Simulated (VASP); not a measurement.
# K (Im-3m) in VASP: a series of runs

The runs below take K through single point, relaxation of volume and atoms at fixed shape, with PBE.

All numbers are computed with VASP 6.6.1; they aren't measurements. Logs are shortened: lines on timing, memory, paths and dates and some standing lists are left out, and cuts for length are marked.

### 1 The cell of the first run

It takes space group Im-3m (No. 229, cubic). Conventional cell: a = 5.278 Å, b = 5.278 Å, c = 5.278 Å, α = 90.00°, β = 90.00°, γ = 90.00°.

### 2 Single point, PBE

INCAR reads:

```
  PREC = Accurate
  ENCUT = 500
  EDIFF = 1E-6
  ISMEAR = -1
  SIGMA = 0.02
  LREAL = False
  LASPH = True
  NELM = 120
  ALGO = Normal
  ISIF = 2
  LWAVE = False
  LCHARG = True
  GGA = PE
  LELF = True
  LVHAR = True
  NBANDS = 10
  GGA_COMPAT = False
```

KPOINTS reads:

```
Automatic mesh
0
Gamma
  7 7 7
```

POSCAR reads:

```
K
1.0
   -2.6391323221      2.6391323221      2.6391323221
    2.6391323221     -2.6391323221      2.6391323221
    2.6391323221      2.6391323221     -2.6391323221
K
1
Direct
    0.0000000000      0.0000000000      0.0000000000
```

Potentials or basis: VASP PAW PBE potentials, release 64 (K_sv).

Launch:

```console
$ cat potpaw_PBE.64/K_sv/POTCAR > POTCAR
$ mpirun -np 1 vasp_std > vasp.out
```

OUTCAR:

```text
PREC = Accurate
   ENCUT = 500
   EDIFF = 1E-6
   ISMEAR = -1
   LREAL = False
   LASPH = True
   NELM = 120
   ISIF = 2
   GGA = PE

 ion  position               nearest neighbor table
   1  0.000  0.000  0.000-

  LATTYP: Found a body centered cubic cell.
 ALAT       =     5.2782646442

  Lattice vectors:

 A1 = (  -2.6391323221,   2.6391323221,   2.6391323221)
 A2 = (   2.6391323221,  -2.6391323221,   2.6391323221)
 A3 = (   2.6391323221,   2.6391323221,  -2.6391323221)

Analysis of symmetry for initial positions (statically):
=====================================================================
 Subroutine PRICEL returns:
 Original cell was already a primitive cell.

 Routine SETGRP: Setting up the symmetry group for a
 body centered cubic supercell.

 Subroutine GETGRP returns: Found 48 space group operations
 (whereof 48 operations were pure point group operations)
 out of a pool of 48 trial point group operations.

The static configuration has the point symmetry O_h .

Analysis of symmetry for dynamics (positions and initial velocities):
=====================================================================
 Subroutine PRICEL returns:
 Original cell was already a primitive cell.

 Routine SETGRP: Setting up the symmetry group for a
 body centered cubic supercell.

 Subroutine GETGRP returns: Found 48 space group operations
 (whereof 48 operations were pure point group operations)
 out of a pool of 48 trial point group operations.

The dynamic configuration has the point symmetry O_h .

 Subroutine INISYM returns: Found 48 space group operations
 (whereof 48 operations are pure point group operations),
 and found     1 'primitive' translations

----------------------------------------------------------------------------------------

                                     Primitive cell

  volume of cell :      73.5264

  direct lattice vectors                    reciprocal lattice vectors
    -2.639132322  2.639132322  2.639132322     0.000000000  0.189456207  0.189456207
     2.639132322 -2.639132322  2.639132322     0.189456207  0.000000000  0.189456207
     2.639132322  2.639132322 -2.639132322     0.189456207  0.189456207  0.000000000

  length of vectors
     4.571111270  4.571111270  4.571111270     0.267931538  0.267931538  0.267931538

  position of ions in fractional coordinates (direct lattice)
     0.000000000  0.000000000  0.000000000

  ion indices of the primitive-cell ions
   primitive index   ion index
                 1           1

----------------------------------------------------------------------------------------

 KPOINTS: Automatic mesh

Automatic generation of k-mesh.
 Grid dimensions read from file:
 generate k-points for:    7    7    7

 Generating k-lattice:

  Cartesian coordinates                     Fractional coordinates (reciprocal lattice)
     0.000000000  0.027065172  0.027065172     0.142857143  0.000000000  0.000000000
     0.027065172  0.000000000  0.027065172     0.000000000  0.142857143  0.000000000
     0.027065172  0.027065172  0.000000000     0.000000000  0.000000000  0.142857143

  Length of vectors
     0.038275934  0.038275934  0.038275934

  Shift w.r.t. Gamma in fractional coordinates (k-lattice)
     0.000000000  0.000000000  0.000000000

 Subroutine IBZKPT returns following result:
 ===========================================

 Found     20 irreducible k-points:

 Following reciprocal coordinates:
            Coordinates               Weight
  0.000000  0.000000  0.000000      1.000000
  0.142857  0.000000  0.000000     12.000000
  0.285714  0.000000  0.000000     12.000000
  0.428571  0.000000  0.000000     12.000000
  0.142857  0.142857  0.000000     24.000000
  0.285714  0.142857  0.000000     48.000000
[... 12 lines left out ...]
 -0.428571 -0.428571  0.285714      8.000000
 -0.428571  0.428571  0.428571      6.000000
   k-points           NKPTS =     20   k-points in BZ     NKDIM =     20   number of bands    NBANDS=     10
   number of dos      NEDOS =    301   number of ions     NIONS =      1
   total plane-waves  NPLWV =  46656
   dimension x,y,z NGX =    36 NGY =   36 NGZ =   36
   dimension x,y,z NGXF=    72 NGYF=   72 NGZF=   72
   ions per type =               1
   NGX,Y,Z   is equivalent  to a cutoff of  13.09, 13.09, 13.09 a.u.
   NGXF,Y,Z  is equivalent  to a cutoff of  26.19, 26.19, 26.19 a.u.
 SYSTEM =  unknown system
   PREC   = accura    normal or accurate (medium, high low for compatibility)
   ISTART =      0    job   : 0-new  1-cont  2-samecut
   ICHARG =      2    charge: 1-file 2-atom 10-const
   ISPIN  =      1    spin polarized calculation?
   LNONCOLLINEAR =      F non collinear calculations
   LSORBIT =      F    spin-orbit coupling
   LASPH  =      T    aspherical Exc in radial PAW
   ENCUT  =  500.0 eV  36.75 Ry    6.06 a.u.   8.33  8.33  8.33*2*pi/ulx,y,z
   NELM   =    120;   NELMIN=  2; NELMDL= -5     # of ELM steps
   EDIFF  = 0.1E-05   stopping-criterion for ELM
   LREAL  =      F    real-space projection
   EDIFFG = 0.1E-04   stopping-criterion for IOM
   NSW    =      0    number of steps for IOM
   IBRION =     -1    ionic relax: 0-MD 1-quasi-New 2-CG
   NFREE  =      0    steps in history (QN), initial steepest desc. (CG)
   ISIF   =      2    stress and relaxation
   ISYM   =      2    0-nonsym 1-usesym 2-fastsym
   POTIM  = 0.5000    time-step for ionic-motion
   TEBEG  =    0.0;   TEEND  =   0.0 temperature during run
   PSTRESS=    0.0 pullay stress
   NELECT =       9.0000    total number of electrons
   NUPDOWN=      -1.0000    fix difference up-down
   EMIN   =  10.00;   EMAX   =-10.00  energy-range for DOS
   EFERMI =   0.00;   METHOD = LEGACY
   ISMEAR =    -1;   SIGMA  =   0.02  broadening in eV -4-tet -1-fermi 0-gaus
   EFERMI_NEDOS =   21; number of points for ismear=-14 and -15
   IALGO  =     38    algorithm
   IMIX   =      4    mixing-type and parameters
     AMIX     =   0.40;   BMIX     =  1.00
     AMIX_MAG =   1.60;   BMIX_MAG =  1.00
  volume/ion in A,a.u.               =      73.53       496.18
  Fermi-wavevector in a.u.,A,eV,Ry     =   0.812845  1.536055  8.989605  0.660717
  Thomas-Fermi vector in A             =   1.922462
   LORBIT       =      0    0 simple, 1 ext, 2 COOP (PROOUT), +10 PAW based schemes
   GGA     = PE    functional components
   LHFCALC =     F    Hartree Fock is set to
   AEXX    =    0.0000 exact exchange contribution
   IVDW    =     0    specifies the selected vdW correction
   LEPSILON=     F    determine dielectric tensor
   LRPA    =     F    only Hartree local field effects (RPA)
 non-spin polarized calculation
  energy-cutoff  :      500.00
  volume of cell :       73.53
 maximum number of plane-waves:      1894
 NGX is ok and might be reduce to    36
   NGX = 17   NGY = 17   NGZ = 17

 number of electron       9.0000001 magnetization

 Free energy of the ion-electron system (eV)
  ---------------------------------------------------
  ext. energy  EPLUGINS =         0.00000000
  ---------------------------------------------------
  free energy    TOTEN  =        -1.04902673 eV

  energy without entropy =       -1.04724353  energy(sigma->0) =       -1.04813513

 E-fermi :  -0.1639     XC(G=0):  -5.6519

 val. band max:       -0.1948217093   @ k =  -0.2857   0.4286   0.1429
 cond. band min:       0.0058411845   @ k =  -0.4286   0.4286   0.1429
 fundamental gap:      0.2006628939
 Fermi energy:        -0.1639346977

 k-point     1 :       0.0000    0.0000    0.0000
  band No.  band energies     occupation
      1     -32.2513      2.00000
      2     -15.7006      2.00000
      3     -15.7006      2.00000
      4     -15.7006      2.00000
      5      -2.2759      2.00000
      6       4.1756      0.00000
      7       4.1756      0.00000
      8       4.1756      0.00000
      9       5.0844      0.00000
     10       5.0844      0.00000

 k-point     2 :       0.1429    0.0000    0.0000
  band No.  band energies     occupation
      1     -32.2505      2.00000
      2     -15.7135      2.00000
      3     -15.7049      2.00000
      4     -15.7006      2.00000
      5      -2.0237      2.00000
      6       3.7219      0.00000
      7       3.8803      0.00000
      8       4.3766      0.00000
      9       4.8405      0.00000
     10       5.0334      0.00000

 k-point     3 :       0.2857    0.0000    0.0000
  band No.  band energies     occupation
      1     -32.2488      2.00000
      2     -15.7422      2.00000
      3     -15.7146      2.00000
      4     -15.7006      2.00000
      5      -1.3001      2.00000
      6       2.4857      0.00000
      7       3.3892      0.00000
      8       4.9282      0.00000
      9       4.9624      0.00000
     10       5.0692      0.00000

 k-point     4 :       0.4286    0.0000    0.0000
  band No.  band energies     occupation
      1     -32.2474      2.00000
      2     -15.7648      2.00000
      3     -15.7223      2.00000
      4     -15.7005      2.00000
      5      -0.2064      1.78613
      6       1.1336      0.00000
      7       3.0864      0.00000
      8       4.8006      0.00000
      9       5.3964      0.00000
     10       5.8802      0.00000
[... 170 lines left out ...]
 k-point    18 :      -0.4286    0.4286    0.2857
  band No.  band energies     occupation
      1     -32.2454      2.00000
      2     -15.7542      2.00000
      3     -15.7382      2.00000
      4     -15.7309      2.00000
      5       0.5653      0.00000
      6       1.6360      0.00000
      7       3.0601      0.00000
      8       3.2574      0.00000
      9       4.2895      0.00000
     10       5.8886      0.00000

 k-point    19 :      -0.4286   -0.4286    0.2857
  band No.  band energies     occupation
      1     -32.2448      2.00000
      2     -15.7503      2.00000
      3     -15.7503      2.00000
      4     -15.7332      2.00000
      5       1.3274      0.00000
      6       1.3274      0.00000
      7       2.3928      0.00000
      8       3.9010      0.00000
      9       3.9010      0.00000
     10       5.7250      0.00000

 k-point    20 :      -0.4286    0.4286    0.4286
  band No.  band energies     occupation
      1     -32.2442      2.00000
      2     -15.7490      2.00000
      3     -15.7469      2.00000
      4     -15.7469      2.00000
      5       1.2429      0.00000
      6       1.6532      0.00000
      7       3.3354      0.00000
      8       3.3354      0.00000
      9       3.3498      0.00000
     10       5.9111      0.00000

------------------------ aborting loop because EDIFF is reached ----------------------------------------

  FORCE on cell =-STRESS in cart. coord.  units (eV):
  Direction    XX          YY          ZZ          XY          YZ          ZX
  --------------------------------------------------------------------------------------
  -------------------------------------------------------------------------------------
  Total       -0.0022638     -0.0022638     -0.0022638     -0.0000000     -0.0000000     -0.0000000
  in kB       -0.0493301     -0.0493301     -0.0493301     -0.0000000     -0.0000000     -0.0000000
  external PRESSURE =      -0.0493301 kB  Pullay stress =       0.0000000 kB

 VOLUME and BASIS-vectors are now :
 -----------------------------------------------------------------------------
  energy-cutoff  :      500.00
  volume of cell :       73.53
      direct lattice vectors                 reciprocal lattice vectors
    -2.639132322  2.639132322  2.639132322     0.000000000  0.189456207  0.189456207
     2.639132322 -2.639132322  2.639132322     0.189456207  0.000000000  0.189456207
     2.639132322  2.639132322 -2.639132322     0.189456207  0.189456207  0.000000000

 POSITION                                       TOTAL-FORCE (eV/Angst)
 -----------------------------------------------------------------------------------
      0.00000      0.00000      0.00000         0.000000      0.000000     -0.000000
 -----------------------------------------------------------------------------------
    total drift:                               -0.000000      0.000000      0.000000

  FREE ENERGIE OF THE ION-ELECTRON SYSTEM (eV)
  ---------------------------------------------------
  free  energy   TOTEN  =        -1.0490267298 eV

  energy  without entropy=       -1.0472435261  energy(sigma->0) =       -1.04813513
```

Run time: 14 s. Hardware: 1 thread of Intel Xeon 8259CL, shared host; peak memory 0.19 GiB.

What came out:

```yaml
Free_energy: -1.0490 eV
Pressure: 0.0 GPa
```

Levels at points of the mesh, in eV from the Fermi level:
```tsv
k point	band 1	band 2	band 3	band 4	band 5	band 6	band 7	band 8	band 9	band 10
(0.00, 0.00, 0.00)	-32.09	-15.54	-15.54	-15.54	-2.11	4.34	4.34	4.34	5.25	5.25
```

### 3 Relaxation of volume and atoms at fixed shape, PBE

This run uses another cell than the first one, of 71.32 Å³/atom, 0.970 times its volume.

INCAR reads:

```
SYSTEM = K
  PREC = Accurate
  ENCUT = 500
  EDIFF = 1E-7
  ISMEAR = -1
  SIGMA = 0.02
  LREAL = .False.
  LASPH = .True.
  NELM = 120
  ALGO = Normal
  ISIF = 8
  LWAVE = .False.
  LCHARG = .False.
  GGA = PE
  IBRION = 2
  NSW = 80
  EDIFFG = -0.03
  GGA_COMPAT = .False.
  NELMIN = 4
```

KPOINTS reads:

```
regular mesh
0
Gamma
  7 7 7
  0 0 0
```

POSCAR reads:

```
K
1.0
   -2.6125000000      2.6125000000      2.6125000000
    2.6125000000     -2.6125000000      2.6125000000
    2.6125000000      2.6125000000     -2.6125000000
K
1
Direct
    0.0000000000      0.0000000000      0.0000000000
```

Potentials or basis: VASP PAW PBE potentials, release 64 (K_sv).

Launch:

```console
$ cat potpaw_PBE.64/K_sv/POTCAR > POTCAR
$ mpirun -np 1 vasp_std > vasp.out
```

OUTCAR:

```text
SYSTEM = K
   PREC = Accurate
   ENCUT = 500
   EDIFF = 1E-7
   ISMEAR = -1
   LREAL = .False.
   LASPH = .True.
   NELM = 120
   ISIF = 8
   GGA = PE
   IBRION = 2
   NSW = 80
   EDIFFG = -0.03
   NELMIN = 4

 ion  position               nearest neighbor table
   1  0.000  0.000  0.000-

  LATTYP: Found a body centered cubic cell.
 ALAT       =     5.2250000000

  Lattice vectors:

 A1 = (  -2.6125000000,   2.6125000000,   2.6125000000)
 A2 = (   2.6125000000,  -2.6125000000,   2.6125000000)
 A3 = (   2.6125000000,   2.6125000000,  -2.6125000000)

Analysis of symmetry for initial positions (statically):
=====================================================================
 Subroutine PRICEL returns:
 Original cell was already a primitive cell.

 Routine SETGRP: Setting up the symmetry group for a
 body centered cubic supercell.

 Subroutine GETGRP returns: Found 48 space group operations
 (whereof 48 operations were pure point group operations)
 out of a pool of 48 trial point group operations.

[... 140 lines left out ...]
  energy-cutoff  :      500.00
  volume of cell :       71.32
 maximum number of plane-waves:      1865
 NGX is ok and might be reduce to    36
   NGX = 17   NGY = 17   NGZ = 17

--------------------------------------- Ionic step        1  -------------------------------------------

 number of electron       9.0000000 magnetization

 Free energy of the ion-electron system (eV)
  ---------------------------------------------------
  ext. energy  EPLUGINS =         0.00000000
  ---------------------------------------------------
  free energy    TOTEN  =        -1.04813260 eV

  energy without entropy =       -1.04635326  energy(sigma->0) =       -1.04724293

------------------------ aborting loop because EDIFF is reached ----------------------------------------

  FORCE on cell =-STRESS in cart. coord.  units (eV):
  Direction    XX          YY          ZZ          XY          YZ          ZX
  --------------------------------------------------------------------------------------
  -------------------------------------------------------------------------------------
  Total        0.0486343      0.0486343      0.0486343      0.0000000     -0.0000000      0.0000000
  in kB        1.0925068      1.0925068      1.0925068      0.0000000     -0.0000000      0.0000000
  external PRESSURE =       1.0925068 kB  Pullay stress =       0.0000000 kB
[... 57 lines left out ...]
--------------------------------------- Ionic step        3  -------------------------------------------

 number of electron       9.0000001 magnetization

 Free energy of the ion-electron system (eV)
  ---------------------------------------------------
  ext. energy  EPLUGINS =         0.00000000
  ---------------------------------------------------
  free energy    TOTEN  =        -1.04880630 eV

  energy without entropy =       -1.04702389  energy(sigma->0) =       -1.04791509

 E-fermi :  -0.1495     XC(G=0):  -5.6679

 val. band max:       -0.1803412337   @ k =  -0.2857   0.4286   0.1429
 cond. band min:       0.0208753802   @ k =  -0.4286   0.4286   0.1429
 fundamental gap:      0.2012166140
 Fermi energy:        -0.1495056050

 k-point     1 :       0.0000    0.0000    0.0000
  band No.  band energies     occupation
      1     -32.2323      2.00000
      2     -15.6812      2.00000
      3     -15.6812      2.00000
      4     -15.6812      2.00000
      5      -2.2706      2.00000
      6       4.1971      0.00000
      7       4.1971      0.00000
      8       4.1971      0.00000
[... 235 lines left out ...]
  FREE ENERGIE OF THE ION-ELECTRON SYSTEM (eV)
  ---------------------------------------------------
  free  energy   TOTEN  =        -1.0488063002 eV

  energy  without entropy=       -1.0470238888  energy(sigma->0) =       -1.04791509

 reached required accuracy - stopping structural energy minimisation
```

Wall time 40 s (1 thread of Intel Xeon 8259CL, shared host); peak memory 0.2 GiB.

Results:

```
Free energy                            : -1.0488 eV
Relaxed volume                         : 73.04 Å³/atom
Relaxed cell                           : a = 4.561 Å, b = 4.561 Å, c = 4.561 Å, α = 109.47°, β = 109.47°, γ = 109.47°
Space group after relaxing (to 0.05 Å) : Im-3m (No. 229)
Energy gained by relaxing              : 0.7 meV/atom
Ionic steps                            : 3
Pressure after relaxing                : 0.0 GPa
```

The path:
| step | energy change (eV) | largest force (eV/Å) | pressure (GPa) | volume (Å³) |
| --- | --- | --- | --- | --- |
| 1 | 0.0000 | 0.0000 | 0.11 | 71.32 |
| 2 | -0.0003 | 0.0000 | 0.08 | 71.83 |
| 3 | -0.0007 | 0.0000 | 0.02 | 73.04 |

Final structure:
```
CELL_PARAMETERS angstrom
-2.63327 2.63327 2.63327
2.63327 -2.63327 2.63327
2.63327 2.63327 -2.63327
ATOMIC_POSITIONS crystal
K 0.00000 0.00000 0.00000
```

Levels at points of the mesh, in eV from the Fermi level:
| k point | band 2 | band 3 | band 4 | band 5 | band 6 | band 7 | band 8 |
| --- | --- | --- | --- | --- | --- | --- | --- |
| (0.00, 0.00, 0.00) | -15.53 | -15.53 | -15.53 | -2.12 | 4.35 | 4.35 | 4.35 |

PBE usually gives volumes a little too large and moduli too small. Zero-point motion and thermal expansion aren't in these numbers.
